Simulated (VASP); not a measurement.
# RaB2H8 in VASP: single point with PBE

Aim: the single point of RaB2H8 with PBE.

Program: VASP 6.6.1. These are calculated values, not measurements. Logs are shortened: lines on timing, memory, paths and dates and some standing lists are left out, and cuts for length are marked.

## Step 1: The cell of the first run

The cell holds a molecule in a box, 11 atoms: a = 11.020 Å, b = 11.330 Å, c = 17.240 Å, α = 90.00°, β = 90.00°, γ = 90.00°.

## Step 2: Single point, PBE

INCAR reads:

```
ALGO = Normal
EDIFF = 1E-6
ENCUT = 520
GGA = PE
ISIF = 2
ISMEAR = 0
LASPH = True
LCHARG = False
LREAL = False
LWAVE = False
NBANDS = 23
NELM = 100
PREC = Accurate
SIGMA = 0.01
```

KPOINTS reads:

```
k-points
0
Gamma
  1 1 1
```

POSCAR reads:

```
RaB2H8
1.0
   11.0200000000      0.0000000000      0.0000000000
    0.0000000000     11.3300000000      0.0000000000
    0.0000000000      0.0000000000     17.2400000000
Ra B H
1 2 8
Direct
    0.5000453700      0.5001615200      0.4998851500
    0.5000453700      0.5001615200      0.6684466400
    0.5000453700      0.5001615200      0.3313230900
    0.5000453700      0.5001615200      0.7387494200
    0.5917431900      0.5516540200      0.6413654300
    0.4083484600      0.5516540200      0.6413654300
    0.5000453700      0.3971756400      0.6413654300
    0.5000453700      0.5001615200      0.2610208800
    0.5917431900      0.4486681400      0.3584042900
    0.4083484600      0.4486681400      0.3584042900
    0.5000453700      0.6031474000      0.3584042900
```

Potentials or basis: VASP PAW PBE potentials, release 64 (Ra_sv, B, H).

The run is started by

```console
$ cat potpaw_PBE.64/Ra_sv/POTCAR potpaw_PBE.64/B/POTCAR potpaw_PBE.64/H/POTCAR > POTCAR
$ mpirun -np 1 vasp_gam > vasp.out
```

OUTCAR:

```text
EDIFF = 1E-6
   ENCUT = 520
   GGA = PE
   ISIF = 2
   ISMEAR = 0
   LASPH = True
   LREAL = False
   NELM = 100
   PREC = Accurate

 ion  position               nearest neighbor table
   1  0.500  0.500  0.500-   2 2.91   3 2.91
   2  0.500  0.500  0.668-   4 1.21   6 1.26   7 1.26   5 1.26   1 2.91
   3  0.500  0.500  0.331-   8 1.21  10 1.26  11 1.26   9 1.26   1 2.91
   4  0.500  0.500  0.739-   2 1.21
   5  0.592  0.552  0.641-   2 1.26
   6  0.408  0.552  0.641-   2 1.26
   7  0.500  0.397  0.641-   2 1.26
   8  0.500  0.500  0.261-   3 1.21
   9  0.592  0.449  0.358-   3 1.26
  10  0.408  0.449  0.358-   3 1.26
  11  0.500  0.603  0.358-   3 1.26

  LATTYP: Found a simple orthorhombic cell.
 ALAT       =    11.0200000000
 B/A-ratio  =     1.0281306715
 C/A-ratio  =     1.5644283122

  Lattice vectors:

 A1 = (  11.0200000000,   0.0000000000,   0.0000000000)
 A2 = (   0.0000000000,  11.3300000000,   0.0000000000)
 A3 = (   0.0000000000,   0.0000000000,  17.2400000000)

Analysis of symmetry for initial positions (statically):
=====================================================================
 Subroutine PRICEL returns:
 Original cell was already a primitive cell.

 Routine SETGRP: Setting up the symmetry group for a
 simple orthorhombic supercell.

 Subroutine GETGRP returns: Found  4 space group operations
 (whereof  1 operations were pure point group operations)
 out of a pool of  8 trial point group operations.

The static configuration has the point symmetry C_1 .
 The point group associated with its full space group is C_2h.

Analysis of symmetry for dynamics (positions and initial velocities):
=====================================================================
 Subroutine PRICEL returns:
 Original cell was already a primitive cell.

 Routine SETGRP: Setting up the symmetry group for a
 simple orthorhombic supercell.

 Subroutine GETGRP returns: Found  4 space group operations
 (whereof  1 operations were pure point group operations)
 out of a pool of  8 trial point group operations.

The dynamic configuration has the point symmetry C_1 .
 The point group associated with its full space group is C_2h.

 Subroutine INISYM returns: Found  4 space group operations
 (whereof  1 operations are pure point group operations),
 and found     1 'primitive' translations

----------------------------------------------------------------------------------------

                                     Primitive cell

  volume of cell :    2152.5278

  direct lattice vectors                    reciprocal lattice vectors
    11.020000000  0.000000000  0.000000000     0.090744102  0.000000000  0.000000000
     0.000000000 11.330000000  0.000000000     0.000000000  0.088261253  0.000000000
     0.000000000  0.000000000 17.240000000     0.000000000  0.000000000  0.058004640

  length of vectors
    11.020000000 11.330000000 17.240000000     0.090744102  0.088261253  0.058004640

  position of ions in fractional coordinates (direct lattice)
     0.500045370  0.500161520  0.499885150
     0.500045370  0.500161520  0.668446640
     0.500045370  0.500161520  0.331323090
     0.500045370  0.500161520  0.738749420
     0.591743190  0.551654020  0.641365430
     0.408348460  0.551654020  0.641365430
     0.500045370  0.397175640  0.641365430
     0.500045370  0.500161520  0.261020880
     0.591743190  0.448668140  0.358404290
     0.408348460  0.448668140  0.358404290
     0.500045370  0.603147400  0.358404290

  ion indices of the primitive-cell ions
   primitive index   ion index
                 1           1
                 2           2
                 3           3
                 4           4
                 5           5
                 6           6
                 7           7
                 8           8
                 9           9
                10          10
                11          11

----------------------------------------------------------------------------------------

 KPOINTS: k-points

Automatic generation of k-mesh.
 Grid dimensions read from file:
 generate k-points for:    1    1    1

 Generating k-lattice:

  Cartesian coordinates                     Fractional coordinates (reciprocal lattice)
     0.090744102  0.000000000  0.000000000     1.000000000  0.000000000  0.000000000
     0.000000000  0.088261253  0.000000000     0.000000000  1.000000000  0.000000000
     0.000000000  0.000000000  0.058004640     0.000000000  0.000000000  1.000000000

  Length of vectors
     0.090744102  0.088261253  0.058004640

  Shift w.r.t. Gamma in fractional coordinates (k-lattice)
     0.000000000  0.000000000  0.000000000

 Subroutine IBZKPT returns following result:
 ===========================================

 Found      1 irreducible k-points:

 Following reciprocal coordinates:
            Coordinates               Weight
  0.000000  0.000000  0.000000      1.000000
   k-points           NKPTS =      1   k-points in BZ     NKDIM =      1   number of bands    NBANDS=     23
   number of dos      NEDOS =    301   number of ions     NIONS =     11
   total plane-waves  NPLWV = 903168
   dimension x,y,z NGX =    84 NGY =   84 NGZ =  128
   dimension x,y,z NGXF=   168 NGYF=  168 NGZF=  256
   ions per type =               1   2   8
   NGX,Y,Z   is equivalent  to a cutoff of  12.67, 12.33, 12.34 a.u.
   NGXF,Y,Z  is equivalent  to a cutoff of  25.34, 24.65, 24.69 a.u.
 SYSTEM =  unknown system
   PREC   = accura    normal or accurate (medium, high low for compatibility)
   ISTART =      0    job   : 0-new  1-cont  2-samecut
   ICHARG =      2    charge: 1-file 2-atom 10-const
   ISPIN  =      1    spin polarized calculation?
   LNONCOLLINEAR =      F non collinear calculations
   LSORBIT =      F    spin-orbit coupling
   LASPH  =      T    aspherical Exc in radial PAW
   ENCUT  =  520.0 eV  38.22 Ry    6.18 a.u.  20.49 21.07 32.05*2*pi/ulx,y,z
   NELM   =    100;   NELMIN=  2; NELMDL= -5     # of ELM steps
   EDIFF  = 0.1E-05   stopping-criterion for ELM
   LREAL  =      F    real-space projection
   EDIFFG = 0.1E-04   stopping-criterion for IOM
   NSW    =      0    number of steps for IOM
   IBRION =     -1    ionic relax: 0-MD 1-quasi-New 2-CG
   NFREE  =      0    steps in history (QN), initial steepest desc. (CG)
   ISIF   =      2    stress and relaxation
   ISYM   =      2    0-nonsym 1-usesym 2-fastsym
   POTIM  = 0.5000    time-step for ionic-motion
   TEBEG  =    0.0;   TEEND  =   0.0 temperature during run
   PSTRESS=    0.0 pullay stress
   NELECT =      24.0000    total number of electrons
   NUPDOWN=      -1.0000    fix difference up-down
   EMIN   =  10.00;   EMAX   =-10.00  energy-range for DOS
   EFERMI =   0.00;   METHOD = LEGACY
   ISMEAR =     0;   SIGMA  =   0.01  broadening in eV -4-tet -1-fermi 0-gaus
   EFERMI_NEDOS =   21; number of points for ismear=-14 and -15
   IALGO  =     38    algorithm
   IMIX   =      4    mixing-type and parameters
     AMIX     =   0.40;   BMIX     =  1.00
     AMIX_MAG =   1.60;   BMIX_MAG =  1.00
  volume/ion in A,a.u.               =     195.68      1320.54
  Fermi-wavevector in a.u.,A,eV,Ry     =   0.365731  0.691132  1.819909  0.133760
  Thomas-Fermi vector in A             =   1.289541
   LORBIT       =      0    0 simple, 1 ext, 2 COOP (PROOUT), +10 PAW based schemes
   GGA     = PE    functional components
   LHFCALC =     F    Hartree Fock is set to
   AEXX    =    0.0000 exact exchange contribution
   IVDW    =     0    specifies the selected vdW correction
   LEPSILON=     F    determine dielectric tensor
   LRPA    =     F    only Hartree local field effects (RPA)
 non-spin polarized calculation
 Gauss-broadening in eV      SIGMA  =   0.01
  energy-cutoff  :      520.00
  volume of cell :     2152.53
 maximum number of plane-waves:     28964
 NGX is ok and might be reduce to    84
   NGX = 41   NGY = 43   NGZ = 65

 number of electron      24.0000000 magnetization

 Free energy of the ion-electron system (eV)
  ---------------------------------------------------
  ext. energy  EPLUGINS =         0.00000000
  ---------------------------------------------------
  free energy    TOTEN  =       -43.81413666 eV

  energy without entropy =      -43.81413666  energy(sigma->0) =      -43.81413666

 E-fermi :  -6.3667     XC(G=0):  -0.9281

 val. band max:       -6.4289590293   @ k =   0.0000   0.0000   0.0000
 cond. band min:      -2.5775532654   @ k =   0.0000   0.0000   0.0000
 fundamental gap:      3.8514057639
 Fermi energy:        -6.3666516817

 k-point     1 :       0.0000    0.0000    0.0000
  band No.  band energies     occupation
      1     -34.8600      2.00000
      2     -16.7192      2.00000
      3     -16.7189      2.00000
      4     -16.6777      2.00000
      5     -12.0389      2.00000
      6     -11.2970      2.00000
[... 15 lines left out ...]
     22       0.7278      0.00000
     23       0.9732      0.00000

------------------------ aborting loop because EDIFF is reached ----------------------------------------

  FORCE on cell =-STRESS in cart. coord.  units (eV):
  Direction    XX          YY          ZZ          XY          YZ          ZX
  --------------------------------------------------------------------------------------
  -------------------------------------------------------------------------------------
  Total       -0.4418719     -0.4524490     -2.4995291      0.0000000     -0.0014022      0.0000000
  in kB       -0.3288957     -0.3367685     -1.8604586      0.0000000     -0.0010437      0.0000000
  external PRESSURE =      -0.8420410 kB  Pullay stress =       0.0000000 kB

 VOLUME and BASIS-vectors are now :
 -----------------------------------------------------------------------------
  energy-cutoff  :      520.00
  volume of cell :     2152.53
      direct lattice vectors                 reciprocal lattice vectors
    11.020000000  0.000000000  0.000000000     0.090744102  0.000000000  0.000000000
     0.000000000 11.330000000  0.000000000     0.000000000  0.088261253  0.000000000
     0.000000000  0.000000000 17.240000000     0.000000000  0.000000000  0.058004640

 POSITION                                       TOTAL-FORCE (eV/Angst)
 -----------------------------------------------------------------------------------
      5.51050      5.66683      8.61802         0.000000      0.000000     -0.000000
      5.51050      5.66683     11.52402         0.000000     -0.000002     -0.200343
      5.51050      5.66683      5.71201         0.000000      0.000002      0.200343
      5.51050      5.66683     12.73604         0.000000     -0.000013     -0.146044
      6.52101      6.25024     11.05714        -0.100451     -0.058178     -0.000757
      4.50000      6.25024     11.05714         0.100451     -0.058178     -0.000757
      5.51050      4.50000     11.05714         0.000000      0.115781     -0.000758
      5.51050      5.66683      4.50000         0.000000      0.000013      0.146044
      6.52101      5.08341      6.17889        -0.100451      0.058178      0.000757
      4.50000      5.08341      6.17889         0.100451      0.058178      0.000757
      5.51050      6.83366      6.17889         0.000000     -0.115781      0.000758
 -----------------------------------------------------------------------------------
    total drift:                               -0.001098      0.001486      0.003011

  FREE ENERGIE OF THE ION-ELECTRON SYSTEM (eV)
  ---------------------------------------------------
  free  energy   TOTEN  =       -43.8141366599 eV

  energy  without entropy=      -43.8141366599  energy(sigma->0) =      -43.81413666
```

It took 2.5 min on 1 thread of Intel Xeon 6975P-C (Granite Rapids), shared host; peak memory 1.5 GiB.

What came out:

| Quantity | Value |
| --- | --- |
| Free energy | -43.8141 eV |
| Largest force | 0.200 eV/Å |
| Gap between the frontier levels | 3.85 eV |

Forces on the atoms (eV/Å):
```
Ra   0.000  0.000  0.000
B    0.000  0.000 -0.200
B    0.000  0.000  0.200
H    0.000  0.000 -0.146
H   -0.100 -0.058 -0.001
H    0.100 -0.058 -0.001
H    0.000  0.116 -0.001
H    0.000  0.000  0.146
H   -0.100  0.058  0.001
H    0.100  0.058  0.001
H    0.000 -0.116  0.001
```

Levels at points of the mesh, in eV from the valence-band top:
```csv
k point,band 9,band 10,band 11,band 12,band 13,band 14,band 15,band 16
"(0.00, 0.00, 0.00)",-0.54,-0.52,-0.52,0.00,3.85,5.03,5.06,6.22
```

Caveat: spin-orbit coupling is left out, which moves the levels of the heavy elements.
